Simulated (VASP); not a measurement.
Wanted: the native input for a VASP 6.6.1 run.

```yaml
Task: single point
Functional: PBEsol
Dispersion: D4
Potentials_or_basis: VASP PAW PBE potentials, release 64 (Rh_pv)
Cutoff: 400 eV
k_mesh: 9 × 9 × 1
Occupations: methfessel-paxton, width 0.1 eV
Spin: no spin polarisation
Dipole_correction: yes
Further_INCAR_settings: ALGO = Normal; EDIFF = 1e-06; NBANDS = 102; NELMDL = -8
```

The structure of Rh lies in POSCAR:

```
Rh
1.0
    5.3150229898     -0.0000000287      0.0000000000
   -2.6575114700      4.6029449452      0.0000000000
    0.0000000000      0.0000000000     24.3597298727
Rh
12
Direct
    0.0000000000      0.0000000000      0.2873595084
    0.0000000000      0.5000000000      0.2873595084
    0.5000000000      0.0000000000      0.2873595084
    0.5000000000      0.5000000000      0.2873595084
    0.3335772483      0.1667957427      0.3745318394
    0.3332184944      0.6664227517      0.3745318394
    0.8333333333      0.1666666667      0.3762027267
    0.8332042573      0.6667815056      0.3745318394
    0.6688418369      0.3347990100      0.4637709369
    0.6652009900      0.8340428269      0.4637709369
    0.1659571731      0.3311581631      0.4637709369
    0.1666666667      0.8333333333      0.4631707962
```

The input as run:

INCAR

```
PREC     = Accurate       # precision mode
ENCUT    = 400            # plane-wave cutoff, eV
EDIFF    = 1E-6           # SCF threshold, eV
ISMEAR   = 1              # smearing method
SIGMA    = 0.1            # smearing width, eV
LREAL    = False          # projectors in reciprocal space
LASPH    = True           # aspherical terms in the spheres
NELM     = 120            # most SCF steps
ALGO     = Normal         # electronic algorithm
ISIF     = 2              # what is computed and relaxed
LWAVE    = False          # write WAVECAR
LCHARG   = False          # write CHGCAR
LDIPOL   = True         
IDIPOL   = 3            
DIPOL    = 0.5 0.5 0.375
GGA      = PS             # functional
IVDW     = 13             # dispersion correction
NBANDS   = 102            # bands
GGA_COMPAT= False        
NELMDL   = -8
```

KPOINTS

```
regular mesh
0
Gamma
  9 9 1
```

Potentials or basis: VASP PAW PBE potentials, release 64 (Rh_pv).

The run is started by

```console
$ cat potpaw_PBE.64/Rh_pv/POTCAR > POTCAR
$ mpirun -np 1 vasp_std > vasp.out
```

It gave:

```yaml
Largest_force: 0.392 eV/Å
Band_gap_on_the_k_mesh: zero (bands 90 and 91 overlap by 0.80 eV)
Dispersion_energy_per_atom: -0.331 eV
```

Caveat: the PAW data sets were made with another functional, which shifts forces and pressure a little.

Run time: 44 min on 1 thread of Intel Xeon 8259CL, with other jobs on the host, peak memory 0.73 GiB.
